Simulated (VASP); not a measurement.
# CrTe2 in VASP: further runs

Aim: see how the results for CrTe2 move with the level of theory and the settings. Levels: PBE, r2SCAN. Tasks: single point.

Everything below comes from runs of VASP 6.6.1. Logs are shortened: lines on timing, memory, paths and dates and some standing lists are left out, and cuts for length are marked.

## (1) The cell of the first run

The cell holds a slab with vacuum, 3 atoms: a = 3.486 Å, b = 3.486 Å, c = 31.045 Å, α = 90.00°, β = 90.00°, γ = 120.00°.

## (2) Single point, PBE

File INCAR:

```
SYSTEM = CrTe2
ALGO = Normal
DIPOL = 0.5 0.5 0.290
EDIFF = 1E-6
ENCUT = 400
GGA = PE
GGA_COMPAT = .FALSE.
IDIPOL = 3
ISIF = 2
ISMEAR = 0
LASPH = .TRUE.
LCHARG = .FALSE.
LDIPOL = .TRUE.
LREAL = .FALSE.
LWAVE = .FALSE.
NBANDS = 19
NELM = 120
NELMDL = -8
PREC = Accurate
SIGMA = 0.01
```

File KPOINTS:

```
k-points
0
G
  12 12 1
  0 0 0
```

File POSCAR:

```
CrTe2
1.0
    3.4864314788      0.0000000000      0.0000000000
   -1.7432157394      3.0193382292      0.0000000000
    0.0000000000      0.0000000000     31.0453894408
Cr Te
1 2
Direct
    0.3333333333      0.6666666667      0.2898981189
    0.6666666667      0.3333333333      0.3441764710
    0.6666666667      0.3333333333      0.2356197668
```

Potentials or basis: VASP PAW PBE potentials, release 64 (Cr_pv, Te).

On the command line:

```console
cat potpaw_PBE.64/Cr_pv/POTCAR potpaw_PBE.64/Te/POTCAR > POTCAR
mpirun -np 1 vasp_std > vasp.out
```

OUTCAR:

```text
SYSTEM = CrTe2
   EDIFF = 1E-6
   ENCUT = 400
   GGA = PE
   ISIF = 2
   ISMEAR = 0
   LASPH = .TRUE.
   LREAL = .FALSE.
   NELM = 120
   NELMDL = -8
   PREC = Accurate

 ion  position               nearest neighbor table
   1  0.333  0.667  0.290-   2 2.63   3 2.63   2 2.63   3 2.63   2 2.63   3 2.63
   2  0.667  0.333  0.344-   1 2.63   1 2.63   1 2.63   3 3.37
   3  0.667  0.333  0.236-   1 2.63   1 2.63   1 2.63   2 3.37

  LATTYP: Found a hexagonal cell.
 ALAT       =     3.4864314788
 C/A-ratio  =     8.9046320370

  Lattice vectors:

 A1 = (   3.4864314788,   0.0000000000,   0.0000000000)
 A2 = (  -1.7432157394,   3.0193382292,   0.0000000000)
 A3 = (   0.0000000000,   0.0000000000,  31.0453894408)

Analysis of symmetry for initial positions (statically):
=====================================================================
 Subroutine PRICEL returns:
 Original cell was already a primitive cell.

 Routine SETGRP: Setting up the symmetry group for a
 hexagonal supercell.

 Subroutine GETGRP returns: Found 12 space group operations
 (whereof  6 operations were pure point group operations)
 out of a pool of 24 trial point group operations.

The static configuration has the point symmetry C_3v.
 The point group associated with its full space group is D_3h.

Analysis of symmetry for dynamics (positions and initial velocities):
=====================================================================
 Subroutine PRICEL returns:
 Original cell was already a primitive cell.

 Routine SETGRP: Setting up the symmetry group for a
 hexagonal supercell.

 Subroutine GETGRP returns: Found 12 space group operations
 (whereof  6 operations were pure point group operations)
 out of a pool of 24 trial point group operations.

The dynamic configuration has the point symmetry C_3v.
 The point group associated with its full space group is D_3h.

 Subroutine INISYM returns: Found 12 space group operations
 (whereof  6 operations are pure point group operations),
 and found     1 'primitive' translations

----------------------------------------------------------------------------------------

                                     Primitive cell

  volume of cell :     326.8060

  direct lattice vectors                    reciprocal lattice vectors
     3.486431479  0.000000000  0.000000000     0.286826231  0.165599202  0.000000000
    -1.743215739  3.019338229  0.000000000     0.000000000  0.331198403  0.000000000
     0.000000000  0.000000000 31.045389441     0.000000000  0.000000000  0.032210902

  length of vectors
     3.486431479  3.486431479 31.045389441     0.331198403  0.331198403  0.032210902

  position of ions in fractional coordinates (direct lattice)
     0.333333333  0.666666667  0.289898119
     0.666666667  0.333333333  0.344176471
     0.666666667  0.333333333  0.235619767

  ion indices of the primitive-cell ions
   primitive index   ion index
                 1           1
                 2           2
                 3           3

----------------------------------------------------------------------------------------

 KPOINTS: k-points

Automatic generation of k-mesh.
 Grid dimensions read from file:
 generate k-points for:   12   12    1

 Generating k-lattice:

  Cartesian coordinates                     Fractional coordinates (reciprocal lattice)
     0.023902186  0.013799933  0.000000000     0.083333333 -0.000000000  0.000000000
     0.000000000  0.027599867  0.000000000     0.000000000  0.083333333  0.000000000
     0.000000000  0.000000000  0.032210902     0.000000000  0.000000000  1.000000000

  Length of vectors
     0.027599867  0.027599867  0.032210902

  Shift w.r.t. Gamma in fractional coordinates (k-lattice)
     0.000000000  0.000000000  0.000000000

 Subroutine IBZKPT returns following result:
 ===========================================

 Found     19 irreducible k-points:

 Following reciprocal coordinates:
            Coordinates               Weight
  0.000000  0.000000  0.000000      1.000000
  0.083333  0.000000  0.000000      6.000000
  0.166667  0.000000  0.000000      6.000000
  0.250000  0.000000  0.000000      6.000000
  0.333333  0.000000  0.000000      6.000000
  0.416667  0.000000  0.000000      6.000000
[... 11 lines left out ...]
  0.333333  0.250000  0.000000     12.000000
  0.333333  0.333333  0.000000      2.000000
   k-points           NKPTS =     19   k-points in BZ     NKDIM =     19   number of bands    NBANDS=     19
   number of dos      NEDOS =    301   number of ions     NIONS =      3
   total plane-waves  NPLWV = 120960
   dimension x,y,z NGX =    24 NGY =   24 NGZ =  210
   dimension x,y,z NGXF=    48 NGYF=   48 NGZF=  420
   ions per type =               1   2
   NGX,Y,Z   is equivalent  to a cutoff of  11.44, 11.44, 11.25 a.u.
   NGXF,Y,Z  is equivalent  to a cutoff of  22.89, 22.89, 22.49 a.u.
 SYSTEM =  CrTe2
   PREC   = accura    normal or accurate (medium, high low for compatibility)
   ISTART =      0    job   : 0-new  1-cont  2-samecut
   ICHARG =      2    charge: 1-file 2-atom 10-const
   ISPIN  =      1    spin polarized calculation?
   LNONCOLLINEAR =      F non collinear calculations
   LSORBIT =      F    spin-orbit coupling
   LASPH  =      T    aspherical Exc in radial PAW
   ENCUT  =  400.0 eV  29.40 Ry    5.42 a.u.   5.69  5.69 50.63*2*pi/ulx,y,z
   NELM   =    120;   NELMIN=  2; NELMDL= -8     # of ELM steps
   EDIFF  = 0.1E-05   stopping-criterion for ELM
   LREAL  =      F    real-space projection
   EDIFFG = 0.1E-04   stopping-criterion for IOM
   NSW    =      0    number of steps for IOM
   IBRION =     -1    ionic relax: 0-MD 1-quasi-New 2-CG
   NFREE  =      0    steps in history (QN), initial steepest desc. (CG)
   ISIF   =      2    stress and relaxation
   ISYM   =      2    0-nonsym 1-usesym 2-fastsym
   POTIM  = 0.5000    time-step for ionic-motion
   TEBEG  =    0.0;   TEEND  =   0.0 temperature during run
   PSTRESS=    0.0 pullay stress
   NELECT =      24.0000    total number of electrons
   NUPDOWN=      -1.0000    fix difference up-down
   EMIN   =  10.00;   EMAX   =-10.00  energy-range for DOS
   EFERMI =   0.00;   METHOD = LEGACY
   ISMEAR =     0;   SIGMA  =   0.01  broadening in eV -4-tet -1-fermi 0-gaus
   EFERMI_NEDOS =   21; number of points for ismear=-14 and -15
   IALGO  =     38    algorithm
   IMIX   =      4    mixing-type and parameters
     AMIX     =   0.40;   BMIX     =  1.00
     AMIX_MAG =   1.60;   BMIX_MAG =  1.00
  volume/ion in A,a.u.               =     108.94       735.13
  Fermi-wavevector in a.u.,A,eV,Ry     =   0.685565  1.295530  6.394728  0.469999
  Thomas-Fermi vector in A             =   1.765543
   LORBIT       =      0    0 simple, 1 ext, 2 COOP (PROOUT), +10 PAW based schemes
   GGA     = PE    functional components
   LHFCALC =     F    Hartree Fock is set to
   AEXX    =    0.0000 exact exchange contribution
   IVDW    =     0    specifies the selected vdW correction
   LEPSILON=     F    determine dielectric tensor
   LRPA    =     F    only Hartree local field effects (RPA)
 non-spin polarized calculation
 Gauss-broadening in eV      SIGMA  =   0.01
  energy-cutoff  :      400.00
  volume of cell :      326.81
 maximum number of plane-waves:      5971
 NGX is ok and might be reduce to    24
   NGX = 11   NGY = 11   NGZ =101

 dipolmoment           0.000000      0.000000     -0.000031 electrons x Angstroem

 number of electron      23.9999995 magnetization

 dipolmoment           0.000000      0.000000      0.000009 electrons x Angstroem

 Free energy of the ion-electron system (eV)
  ---------------------------------------------------
  ext. energy  EPLUGINS =         0.00000000
  ---------------------------------------------------
  free energy    TOTEN  =       -16.04636824 eV

  energy without entropy =      -16.04636824  energy(sigma->0) =      -16.04636824

 E-fermi :  -2.0999     XC(G=0):  -2.6514

 val. band max:       -2.1690033329   @ k =   0.3333   0.3333   0.0000
 cond. band min:      -1.6542659141   @ k =   0.3333   0.3333   0.0000
 fundamental gap:      0.5147374187
 Fermi energy:        -2.0999456558

 k-point     1 :       0.0000    0.0000    0.0000
  band No.  band energies     occupation
      1     -44.9151      2.00000
      2     -44.9092      2.00000
      3     -44.9092      2.00000
      4     -15.1259      2.00000
      5     -14.0232      2.00000
      6      -7.1600      2.00000
[... 11 lines left out ...]
     18       2.3115      0.00000
     19       2.7329      0.00000

 k-point     2 :       0.0833    0.0000    0.0000
  band No.  band energies     occupation
      1     -44.9147      2.00000
      2     -44.9112      2.00000
      3     -44.9097      2.00000
      4     -15.0292      2.00000
      5     -13.9399      2.00000
      6      -7.0630      2.00000
[... 11 lines left out ...]
     18       2.4291      0.00000
     19       2.8483      0.00000

 k-point     3 :       0.1667    0.0000    0.0000
  band No.  band energies     occupation
      1     -44.9166      2.00000
      2     -44.9134      2.00000
      3     -44.9109      2.00000
      4     -14.7466      2.00000
      5     -13.6963      2.00000
      6      -6.7855      2.00000
[... 11 lines left out ...]
     18       2.7684      0.00000
     19       3.1894      0.00000

 k-point     4 :       0.2500    0.0000    0.0000
  band No.  band energies     occupation
      1     -44.9239      2.00000
      2     -44.9128      2.00000
      3     -44.9119      2.00000
      4     -14.3044      2.00000
      5     -13.3161      2.00000
      6      -6.3862      2.00000
[... 297 lines left out ...]
     18       3.8134      0.00000
     19       4.6696      0.00000

 k-point    18 :       0.3333    0.2500    0.0000
  band No.  band energies     occupation
      1     -44.9335      2.00000
      2     -44.9242      2.00000
      3     -44.9082      2.00000
      4     -12.8160      2.00000
      5     -12.0477      2.00000
      6      -7.0429      2.00000
[... 11 lines left out ...]
     18       3.3307      0.00000
     19       4.7687      0.00000

 k-point    19 :       0.3333    0.3333    0.0000
  band No.  band energies     occupation
      1     -44.9316      2.00000
      2     -44.9272      2.00000
      3     -44.9079      2.00000
      4     -12.7089      2.00000
      5     -11.9552      2.00000
      6      -6.6441      2.00000
[... 11 lines left out ...]
     18       2.7174      0.00000
     19       5.0724      0.00000

------------------------ aborting loop because EDIFF is reached ----------------------------------------

 vacuum level on the upper side and lower side of the slab       (xc-potential included)        -0.008        -0.008

  FORCE on cell =-STRESS in cart. coord.  units (eV):
  Direction    XX          YY          ZZ          XY          YZ          ZX
  --------------------------------------------------------------------------------------
  -------------------------------------------------------------------------------------
  Total        0.0193655      0.0193655      0.7542067      0.0000000      0.0000000      0.0000000
  in kB        0.0949402      0.0949402      3.6975236      0.0000000      0.0000000      0.0000000
  external PRESSURE =       1.2958013 kB  Pullay stress =       0.0000000 kB

 VOLUME and BASIS-vectors are now :
 -----------------------------------------------------------------------------
  energy-cutoff  :      400.00
  volume of cell :      326.81
      direct lattice vectors                 reciprocal lattice vectors
     3.486431479  0.000000000  0.000000000     0.286826231  0.165599202  0.000000000
    -1.743215739  3.019338229  0.000000000     0.000000000  0.331198403  0.000000000
     0.000000000  0.000000000 31.045389441     0.000000000  0.000000000  0.032210902

 POSITION                                       TOTAL-FORCE (eV/Angst)
 -----------------------------------------------------------------------------------
     -0.00000      2.01289      9.00000        -0.000000     -0.000000      0.000000
      1.74322      1.00645     10.68509         0.000000      0.000000      0.262342
      1.74322      1.00645      7.31491         0.000000      0.000000     -0.262342
 -----------------------------------------------------------------------------------
    total drift:                                0.000001     -0.000000      0.000273

  FREE ENERGIE OF THE ION-ELECTRON SYSTEM (eV)
  ---------------------------------------------------
  free  energy   TOTEN  =       -16.0463682403 eV

  energy  without entropy=      -16.0463682403  energy(sigma->0) =      -16.04636824

 vacuum level on the upper side and lower side of the slab         2.704         2.704
```

Run time: 2.1 min. Hardware: 1 thread of Intel Xeon (Emerald Rapids), shared host; peak memory 0.38 GiB.

What came out:

* Free energy: -16.0464 eV
* Largest force: 0.262 eV/Å
* Band gap on the k mesh: 0.51 eV

Forces on the atoms (eV/Å):
```
Cr   0.000  0.000  0.000
Te   0.000  0.000  0.262
Te   0.000  0.000 -0.262
```

Caveat: spin-orbit coupling is left out, which moves the levels of the heavy elements. Spin polarisation is off, so any magnetic state and its effect on volume and gap are missing.

## (3) Single point, r2SCAN

POSCAR is that of step 2.

File INCAR.step1:

```
SYSTEM = CrTe2
PREC     = Accurate       ! precision mode
ENCUT    = 440            ! plane-wave cutoff, eV
ISMEAR   = 0              ! smearing method
SIGMA    = 0.01           ! smearing width, eV
LREAL    = .FALSE.        ! projectors in reciprocal space
LASPH    = .TRUE.         ! aspherical terms in the spheres
NELM     = 120            ! most SCF steps
LDIPOL   = .TRUE.       
IDIPOL   = 3            
DIPOL    = 0.5 0.5 0.290
NBANDS   = 19             ! bands
GGA      = PE             ! functional
ALGO     = Normal         ! electronic algorithm
EDIFF    = 1E-5           ! SCF threshold, eV
LWAVE    = .TRUE.         ! write WAVECAR
LCHARG   = .FALSE.        ! write CHGCAR
GGA_COMPAT= .FALSE.      
NELMDL   = -8
```

File INCAR.step2:

```
SYSTEM = CrTe2
PREC     = Accurate       ! precision mode
ENCUT    = 440            ! plane-wave cutoff, eV
EDIFF    = 1E-6           ! SCF threshold, eV
ISMEAR   = 0              ! smearing method
SIGMA    = 0.01           ! smearing width, eV
LREAL    = .FALSE.        ! projectors in reciprocal space
LASPH    = .TRUE.         ! aspherical terms in the spheres
NELM     = 120            ! most SCF steps
ALGO     = Normal         ! electronic algorithm
ISIF     = 2              ! what is computed and relaxed
LWAVE    = .FALSE.        ! write WAVECAR
LCHARG   = .TRUE.         ! write CHGCAR
LDIPOL   = .TRUE.       
IDIPOL   = 3            
DIPOL    = 0.5 0.5 0.290
METAGGA  = R2SCAN         ! meta-GGA
LMIXTAU  = .TRUE.       
LELF     = .TRUE.         ! ELF
LVHAR    = .TRUE.       
LVACPOTAV= .TRUE.       
NBANDS   = 19             ! bands
ISTART   = 1            
GGA_COMPAT= .FALSE.
```

File KPOINTS:

```
Automatic mesh
0
G
  12 12 1
  0 0 0
```

Potentials or basis: VASP PAW PBE potentials, release 64 (Cr_pv, Te).

On the command line:

```console
cat potpaw_PBE.64/Cr_pv/POTCAR potpaw_PBE.64/Te/POTCAR > POTCAR
cp INCAR.step1 INCAR
mpirun -np 1 vasp_std > vasp.out
cp INCAR.step2 INCAR
mpirun -np 1 vasp_std > vasp.out
```

OUTCAR:

```text
SYSTEM = CrTe2
   PREC = Accurate
   ENCUT = 440
   EDIFF = 1E-6
   ISMEAR = 0
   LREAL = .FALSE.
   LASPH = .TRUE.
   NELM = 120
   ISIF = 2
   METAGGA = R2SCAN
   ISTART = 1

 ion  position               nearest neighbor table
   1  0.333  0.667  0.290-   2 2.63   3 2.63   2 2.63   3 2.63   2 2.63   3 2.63
   2  0.667  0.333  0.344-   1 2.63   1 2.63   1 2.63   3 3.37
   3  0.667  0.333  0.236-   1 2.63   1 2.63   1 2.63   2 3.37

  LATTYP: Found a hexagonal cell.
 ALAT       =     3.4864314788
 C/A-ratio  =     8.9046320370

  Lattice vectors:

[... 609 lines left out ...]
  Direction    XX          YY          ZZ          XY          YZ          ZX
  --------------------------------------------------------------------------------------
  -------------------------------------------------------------------------------------
  Total       -0.0621439     -0.0621439     -0.0492838     -0.0000000      0.0000000      0.0000000
  in kB       -0.3046623     -0.3046623     -0.2416153     -0.0000000      0.0000000      0.0000000
  external PRESSURE =      -0.2836467 kB  Pullay stress =       0.0000000 kB

 VOLUME and BASIS-vectors are now :
 -----------------------------------------------------------------------------
  energy-cutoff  :      440.00
  volume of cell :      326.81
      direct lattice vectors                 reciprocal lattice vectors
     3.486431479  0.000000000  0.000000000     0.286826231  0.165599202  0.000000000
    -1.743215739  3.019338229  0.000000000     0.000000000  0.331198403  0.000000000
     0.000000000  0.000000000 31.045389441     0.000000000  0.000000000  0.032210902

 POSITION                                       TOTAL-FORCE (eV/Angst)
 -----------------------------------------------------------------------------------
     -0.00000      2.01289      9.00000        -0.000000      0.000000      0.000000
      1.74322      1.00645     10.68509         0.000000      0.000000      0.006777
      1.74322      1.00645      7.31491         0.000000      0.000000     -0.006777
 -----------------------------------------------------------------------------------
    total drift:                               -0.000000      0.000000      0.000145

  FREE ENERGIE OF THE ION-ELECTRON SYSTEM (eV)
  ---------------------------------------------------
  free  energy   TOTEN  =       -65.8034390515 eV

  energy  without entropy=      -65.8034390515  energy(sigma->0) =      -65.80343905

 vacuum level on the upper side and lower side of the slab         2.723         2.723
```

OUTCAR.step1:

```text
SYSTEM = CrTe2
   PREC = Accurate
   ENCUT = 440
   ISMEAR = 0
   LREAL = .FALSE.
   LASPH = .TRUE.
   NELM = 120
[... 645 lines left out ...]
      1.74322      1.00645     10.68509         0.000000      0.000000      0.261180
      1.74322      1.00645      7.31491         0.000000     -0.000000     -0.261180
 -----------------------------------------------------------------------------------
    total drift:                                0.000001     -0.000000      0.000322

  FREE ENERGIE OF THE ION-ELECTRON SYSTEM (eV)
  ---------------------------------------------------
  free  energy   TOTEN  =       -16.0464058233 eV

  energy  without entropy=      -16.0464058233  energy(sigma->0) =      -16.04640582

 vacuum level on the upper side and lower side of the slab         2.706         2.705
```

Wall time 8.6 min (1 thread of Intel Xeon (Emerald Rapids), shared host); peak memory 0.43 GiB.

What came out:

| Item | Value |
| --- | --- |
| Free energy | -65.8034 eV |
| Largest force | 0.007 eV/Å |
| Band gap on the k mesh | 0.54 eV |
| Ionisation potential of the upper face | 4.98 eV |

Forces on the atoms (eV/Å):
```
Cr   0.000  0.000  0.000
Te   0.000  0.000  0.007
Te   0.000  0.000 -0.007
```

Caveat: the PAW data sets were made with another functional, which shifts forces and pressure a little; spin-orbit coupling is left out, which moves the levels of the heavy elements. Spin polarisation is off, so any magnetic state and its effect on volume and gap are missing.
